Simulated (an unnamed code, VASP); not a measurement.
**One calculation of Mo2H5, two programs**

```
H Mo
1.0
     3.61891    0.00000    0.00000
     0.00000    3.61891    0.00000
     0.00000    0.00000    8.12161
H Mo
5 2
Direct
  0.00000 0.00000 0.04574
  0.00000 0.00000 0.57584
  0.00000 0.00000 0.95314
  0.00000 0.50000 0.67918
  0.50000 0.00000 0.67918
  0.00000 0.50000 0.47458
  0.50000 0.00000 0.47458
```

Alike in both runs: functional PBE; k mesh 10 × 10 × 6; occupations gaussian, width 0.1 eV; no spin polarisation.

The unnamed code relaxed the structure, and its values are those at the end. VASP's run is a single point on that final structure, the one shown.

```csv
,VASP,unnamed code
version,VASP 6.6.1,unnamed code
potentials or method,"VASP PAW PBE potentials, release 64 (H, Mo_sv)","scalar-relativistic, plane waves, PAW"
plane-wave cutoff (eV),520,420
valence electrons in the cell,33,33
```

```csv
,VASP,unnamed code,unnamed code less VASP
gap on the k mesh at the Fermi level (eV),none,none,-
pressure (GPa),0.1,0.0,-0.03
rms of the force components (eV/Å),0.006,0.000,-0.0054
```

A gap of «none» marks a metal or a gap that the smearing closes.

Run times:

- unnamed code: 220 s of wall time on 1 thread of an Intel Xeon at 2.7 GHz, started by `dft run input.yaml --threads 1 --pin off --max-ram 2560MiB --backend cpu --events-out ev --progress --plain --runs-dir out`.

Each time is that of a single run on a shared host, so it is rough. The unnamed code's time covers its whole relaxation, of 9 steps. The unnamed code was a development build. These times show the scale of the cost.
